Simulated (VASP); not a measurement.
# ZnO (wurtzite type) (P6_3mc) in VASP: single point with LDA

Aim: the single point of ZnO (wurtzite type) with LDA.

Program: VASP 6.6.1. These are calculated values, not measurements. Logs are shortened: lines on timing, memory, paths and dates and some standing lists are left out, and cuts for length are marked.

**1. The cell of the first run**

Symmetry: P6_3mc, No. 186, hexagonal system. Conventional cell: a = 3.187 Å, b = 3.187 Å, c = 5.153 Å, α = 90.00°, β = 90.00°, γ = 120.00°. Zn (site symmetry 3m) has 4 O at 1.94 to 1.95 Å within 2.6 Å. Within 2.6 Å of O (site symmetry 3m) lie 4 Zn at 1.94 to 1.95 Å.

**2. Single point, LDA**

File INCAR:

```
SYSTEM = ZnO
PREC     = Accurate       ! precision mode
ENCUT    = 520            ! plane-wave cutoff, eV
EDIFF    = 1E-7           ! SCF threshold, eV
ISMEAR   = -1             ! smearing method
SIGMA    = 0.02           ! smearing width, eV
LREAL    = .FALSE.        ! projectors in reciprocal space
LASPH    = .TRUE.         ! aspherical terms in the spheres
NELM     = 100            ! most SCF steps
ALGO     = Normal         ! electronic algorithm
ISIF     = 2              ! what is computed and relaxed
LWAVE    = .FALSE.        ! write WAVECAR
LCHARG   = .TRUE.         ! write CHGCAR
GGA      = CA             ! functional
LELF     = .TRUE.         ! ELF
LVHAR    = .TRUE.       
NBANDS   = 46             ! bands
```

File KPOINTS:

```
Automatic mesh
0
G
  9 6 6
  0 0 0
```

File POSCAR:

```
ZnO
1.0
   -1.5932770047      2.7596367227      0.0000000000
    0.0000000000      0.0000000000      5.1530062734
    4.7798310141      2.7596367226      0.0000000000
Zn O
4 4
Direct
    0.5000000000      0.9988269150      0.1666666670
    0.0000000000      0.9988269150      0.6666666670
    0.0000000000      0.4988269150      0.3333333330
    0.5000000000      0.4988269150      0.8333333330
    0.5000000000      0.3771730850      0.1666666670
    0.0000000000      0.3771730850      0.6666666670
    0.0000000000      0.8771730850      0.3333333330
    0.5000000000      0.8771730850      0.8333333330
```

Potentials or basis: VASP PAW LDA potentials, release 64 (Zn, O).

On the command line:

```sh
cat potpaw_LDA.64/Zn/POTCAR potpaw_LDA.64/O/POTCAR > POTCAR
mpirun -np 1 vasp_std > vasp.out
```

OUTCAR:

```text
SYSTEM = ZnO
   PREC = Accurate
   ENCUT = 520
   EDIFF = 1E-7
   ISMEAR = -1
   LREAL = .FALSE.
   LASPH = .TRUE.
   NELM = 100
   ISIF = 2
   GGA = CA

 ion  position               nearest neighbor table
   1  0.500  0.999  0.167-   7 1.94   7 1.94   8 1.94   5 1.95
   2  0.000  0.999  0.667-   8 1.94   8 1.94   7 1.94   6 1.95
   3  0.000  0.499  0.333-   5 1.94   5 1.94   6 1.94   7 1.95
   4  0.500  0.499  0.833-   6 1.94   6 1.94   5 1.94   8 1.95
   5  0.500  0.377  0.167-   3 1.94   3 1.94   4 1.94   1 1.95
   6  0.000  0.377  0.667-   4 1.94   4 1.94   3 1.94   2 1.95
   7  0.000  0.877  0.333-   1 1.94   1 1.94   2 1.94   3 1.95
   8  0.500  0.877  0.833-   2 1.94   2 1.94   1 1.94   4 1.95

  LATTYP: Found a simple orthorhombic cell.
 ALAT       =     3.1865540094
 B/A-ratio  =     1.6171093470
 C/A-ratio  =     1.7320508075

  Lattice vectors:

 A1 = (  -1.5932770047,   2.7596367227,   0.0000000000)
 A2 = (   0.0000000000,   0.0000000000,   5.1530062734)
 A3 = (   4.7798310141,   2.7596367226,   0.0000000000)

Analysis of symmetry for initial positions (statically):
=====================================================================
 Subroutine PRICEL returns following result:

  LATTYP: Found a hexagonal cell.
 ALAT       =     3.1865540094
 C/A-ratio  =     1.6171093470

  Lattice vectors:

 A1 = (   1.5932770047,   2.7596367226,   0.0000000000)
 A2 = (  -3.1865540094,   0.0000000001,   0.0000000000)
 A3 = (   0.0000000000,   0.0000000000,   5.1530062734)

   2 primitive cells build up your supercell.

 Routine SETGRP: Setting up the symmetry group for a
 simple orthorhombic supercell.

 Subroutine GETGRP returns: Found  4 space group operations
 (whereof  2 operations were pure point group operations)
 out of a pool of  8 trial point group operations.

The static configuration has the point symmetry C_1h.
 The point group associated with its full space group is C_2v.

Analysis of symmetry for dynamics (positions and initial velocities):
=====================================================================
 Subroutine PRICEL returns following result:

  LATTYP: Found a hexagonal cell.
 ALAT       =     3.1865540094
 C/A-ratio  =     1.6171093470

  Lattice vectors:

 A1 = (   1.5932770047,   2.7596367226,   0.0000000000)
 A2 = (  -3.1865540094,   0.0000000001,   0.0000000000)
 A3 = (   0.0000000000,   0.0000000000,   5.1530062734)

   2 primitive cells build up your supercell.

 Routine SETGRP: Setting up the symmetry group for a
 simple orthorhombic supercell.

 Subroutine GETGRP returns: Found  4 space group operations
 (whereof  2 operations were pure point group operations)
 out of a pool of  8 trial point group operations.

The dynamic configuration has the point symmetry C_1h.
 The point group associated with its full space group is C_2v.

 Subroutine INISYM returns: Found  4 space group operations
 (whereof  2 operations are pure point group operations),
 and found     2 'primitive' translations

----------------------------------------------------------------------------------------

                                     Primitive cell

  volume of cell :      45.3142

  direct lattice vectors                    reciprocal lattice vectors
     1.593277005  2.759636723  0.000000000     0.000000000  0.362366536  0.000000000
    -3.186554009  0.000000000  0.000000000    -0.313818626  0.181183268  0.000000000
     0.000000000  0.000000000  5.153006273     0.000000000  0.000000000  0.194061475

  length of vectors
     3.186554009  3.186554009  5.153006273     0.362366536  0.362366536  0.194061475

  position of ions in fractional coordinates (direct lattice)
     0.666666667  0.333333333  0.998826915
     0.333333333  0.666666667  0.498826915
     0.666666667  0.333333333  0.377173085
     0.333333333  0.666666667  0.877173085

  ion indices of the primitive-cell ions
   primitive index   ion index
                 1           1
                 2           4
                 3           5
                 4           8

----------------------------------------------------------------------------------------

 KPOINTS: Automatic mesh

Automatic generation of k-mesh.
 Grid dimensions read from file:
 generate k-points for:    9    6    6

 Generating k-lattice:

  Cartesian coordinates                     Fractional coordinates (reciprocal lattice)
    -0.017434368  0.030197211  0.000000000     0.111111111  0.000000000 -0.000000000
     0.000000000  0.000000000  0.032343579     0.000000000  0.166666667  0.000000000
     0.026151552  0.015098606  0.000000000     0.000000000  0.000000000  0.166666667

  Length of vectors
     0.034868736  0.032343579  0.030197211

  Shift w.r.t. Gamma in fractional coordinates (k-lattice)
     0.000000000  0.000000000  0.000000000

 Subroutine IBZKPT returns following result:
 ===========================================

 Found     80 irreducible k-points:

 Following reciprocal coordinates:
            Coordinates               Weight
  0.000000  0.000000  0.000000      1.000000
  0.111111  0.000000 -0.000000      2.000000
  0.222222  0.000000  0.000000      2.000000
  0.333333  0.000000 -0.000000      2.000000
  0.444444  0.000000  0.000000      2.000000
  0.000000  0.166667  0.000000      2.000000
[... 16 lines left out ...]
  0.222222  0.000000  0.166667      4.000000
  0.333333  0.000000  0.166667      4.000000
 [... further k-points ...]
   k-points           NKPTS =     80   k-points in BZ     NKDIM =     80   number of bands    NBANDS=     46
   number of dos      NEDOS =    301   number of ions     NIONS =      8
   total plane-waves  NPLWV =  40320
   dimension x,y,z NGX =    24 NGY =   40 NGZ =   42
   dimension x,y,z NGXF=    48 NGYF=   80 NGZF=   84
   ions per type =               4   4
   NGX,Y,Z   is equivalent  to a cutoff of  12.52, 12.90, 12.65 a.u.
   NGXF,Y,Z  is equivalent  to a cutoff of  25.04, 25.81, 25.30 a.u.
 SYSTEM =  ZnO
   PREC   = accura    normal or accurate (medium, high low for compatibility)
   ISTART =      0    job   : 0-new  1-cont  2-samecut
   ICHARG =      2    charge: 1-file 2-atom 10-const
   ISPIN  =      1    spin polarized calculation?
   LNONCOLLINEAR =      F non collinear calculations
   LSORBIT =      F    spin-orbit coupling
   LASPH  =      T    aspherical Exc in radial PAW
   ENCUT  =  520.0 eV  38.22 Ry    6.18 a.u.   5.92  9.58 10.26*2*pi/ulx,y,z
   NELM   =    100;   NELMIN=  2; NELMDL= -5     # of ELM steps
   EDIFF  = 0.1E-06   stopping-criterion for ELM
   LREAL  =      F    real-space projection
   EDIFFG = 0.1E-05   stopping-criterion for IOM
   NSW    =      0    number of steps for IOM
   IBRION =     -1    ionic relax: 0-MD 1-quasi-New 2-CG
   NFREE  =      0    steps in history (QN), initial steepest desc. (CG)
   ISIF   =      2    stress and relaxation
   ISYM   =      2    0-nonsym 1-usesym 2-fastsym
   POTIM  = 0.5000    time-step for ionic-motion
   TEBEG  =    0.0;   TEEND  =   0.0 temperature during run
   PSTRESS=    0.0 pullay stress
   NELECT =      72.0000    total number of electrons
   NUPDOWN=      -1.0000    fix difference up-down
   EMIN   =  10.00;   EMAX   =-10.00  energy-range for DOS
   EFERMI =   0.00;   METHOD = LEGACY
   ISMEAR =    -1;   SIGMA  =   0.02  broadening in eV -4-tet -1-fermi 0-gaus
   EFERMI_NEDOS =   21; number of points for ismear=-14 and -15
   IALGO  =     38    algorithm
   IMIX   =      4    mixing-type and parameters
     AMIX     =   0.40;   BMIX     =  1.00
     AMIX_MAG =   1.60;   BMIX_MAG =  1.00
  volume/ion in A,a.u.               =      11.33        76.45
  Fermi-wavevector in a.u.,A,eV,Ry     =   1.516228  2.865255 31.279058  2.298946
  Thomas-Fermi vector in A             =   2.625645
   LORBIT       =      0    0 simple, 1 ext, 2 COOP (PROOUT), +10 PAW based schemes
   GGA     = CA    functional components
   LHFCALC =     F    Hartree Fock is set to
   AEXX    =    0.0000 exact exchange contribution
   IVDW    =     0    specifies the selected vdW correction
   LEPSILON=     F    determine dielectric tensor
   LRPA    =     F    only Hartree local field effects (RPA)
 non-spin polarized calculation
  energy-cutoff  :      520.00
  volume of cell :       90.63
 maximum number of plane-waves:      2473
 NGX is ok and might be reduce to    24
   NGX = 11   NGY = 19   NGZ = 21

 number of electron      72.0000003 magnetization

 Free energy of the ion-electron system (eV)
  ---------------------------------------------------
  ext. energy  EPLUGINS =         0.00000000
  ---------------------------------------------------
  free energy    TOTEN  =       -42.31345920 eV

  energy without entropy =      -42.31345920  energy(sigma->0) =      -42.31345920

 E-fermi :   1.7657     XC(G=0): -11.7268

 val. band max:        1.3537873670   @ k =   0.0000   0.0000   0.0000
 cond. band min:       2.1630400974   @ k =   0.0000   0.0000   0.0000
 fundamental gap:      0.8092527305
 Fermi energy:         1.7657472596

 k-point     1 :       0.0000    0.0000    0.0000
  band No.  band energies     occupation
      1     -16.8730      2.00000
      2     -16.0653      2.00000
      3     -16.0300      2.00000
      4     -15.8075      2.00000
      5      -4.9793      2.00000
      6      -4.8224      2.00000
[... 38 lines left out ...]
     45      13.8249      0.00000
     46      14.3233      0.00000

 k-point     2 :       0.1111    0.0000   -0.0000
  band No.  band energies     occupation
      1     -16.8132      2.00000
      2     -16.0363      2.00000
      3     -16.0027      2.00000
      4     -15.8084      2.00000
      5      -4.9178      2.00000
      6      -4.7449      2.00000
[... 38 lines left out ...]
     45      13.3528      0.00000
     46      13.7318      0.00000

 k-point     3 :       0.2222    0.0000    0.0000
  band No.  band energies     occupation
      1     -16.6489      2.00000
      2     -15.9614      2.00000
      3     -15.9337      2.00000
      4     -15.8213      2.00000
      5      -4.8690      2.00000
      6      -4.8001      2.00000
[... 1018 lines left out ...]
     45      12.2659      0.00000
     46      12.7535      0.00000

 k-point    24 :       0.3333    0.0000    0.1667
  band No.  band energies     occupation
      1     -16.3919      2.00000
      2     -15.9608      2.00000
      3     -15.8472      2.00000
      4     -15.8208      2.00000
      5      -5.0079      2.00000
      6      -4.7791      2.00000
[... 38 lines left out ...]
     45      12.1487      0.00000
     46      12.5205      0.00000

 [... further k-points ...]
[... 5 lines left out ...]
  --------------------------------------------------------------------------------------
  -------------------------------------------------------------------------------------
  Total        0.7487149      0.7483185      0.7255952      0.0003433      0.0000000      0.0000000
  in kB       13.2361962     13.2291880     12.8274724      0.0060692      0.0000000      0.0000000
  external PRESSURE =      13.0976189 kB  Pullay stress =       0.0000000 kB

 VOLUME and BASIS-vectors are now :
 -----------------------------------------------------------------------------
  energy-cutoff  :      520.00
  volume of cell :       90.63
      direct lattice vectors                 reciprocal lattice vectors
    -1.593277005  2.759636723  0.000000000    -0.156909313  0.271774902  0.000000000
     0.000000000  0.000000000  5.153006273     0.000000000  0.000000000  0.194061475
     4.779831014  2.759636723  0.000000000     0.156909313  0.090591634  0.000000000

 POSITION                                       TOTAL-FORCE (eV/Angst)
 -----------------------------------------------------------------------------------
      0.00000      1.83976      5.14696         0.000002      0.000001      0.000639
      3.18655      1.83976      5.14696         0.000002      0.000001      0.000639
      1.59328      0.91988      2.57046        -0.000002     -0.000001      0.000639
      3.18655      3.67952      2.57046        -0.000002     -0.000001      0.000639
      0.00000      1.83976      1.94358        -0.000035     -0.000020     -0.000639
      3.18655      1.83976      1.94358        -0.000035     -0.000020     -0.000639
      1.59328      0.91988      4.52008         0.000035      0.000020     -0.000639
      3.18655      3.67952      4.52008         0.000035      0.000020     -0.000639
 -----------------------------------------------------------------------------------
    total drift:                                0.000013      0.000007     -0.005746

  FREE ENERGIE OF THE ION-ELECTRON SYSTEM (eV)
  ---------------------------------------------------
  free  energy   TOTEN  =       -42.3134592020 eV

  energy  without entropy=      -42.3134592019  energy(sigma->0) =      -42.31345920
```

Wall time 5.5 min (1 thread of Intel Xeon Platinum 8259CL at 2.50GHz (Skylake/Cascade Lake), shared host); peak memory 0.34 GiB.

Results:

| Property | Result |
| --- | --- |
| Free energy | -42.3135 eV |
| Pressure | 1.3 GPa |
| Band gap on the k mesh | 0.81 eV |

Levels at points of the mesh, in eV from the valence-band top:
| k point | band 34 | band 35 | band 36 | band 37 | band 38 | band 39 |
| --- | --- | --- | --- | --- | --- | --- |
| (0.00, 0.00, 0.00) | -0.11 | 0.00 | 0.00 | 0.81 | 5.30 | 5.89 |
| (0.00, 0.50, 0.00) | -0.43 | -0.43 | -0.43 | 3.50 | 3.50 | 5.64 |
| (0.00, 0.00, 0.50) | -0.56 | -0.42 | -0.42 | 3.30 | 3.30 | 7.17 |
| (0.00, 0.50, 0.50) | -1.01 | -1.01 | -1.01 | 4.81 | 4.81 | 4.81 |
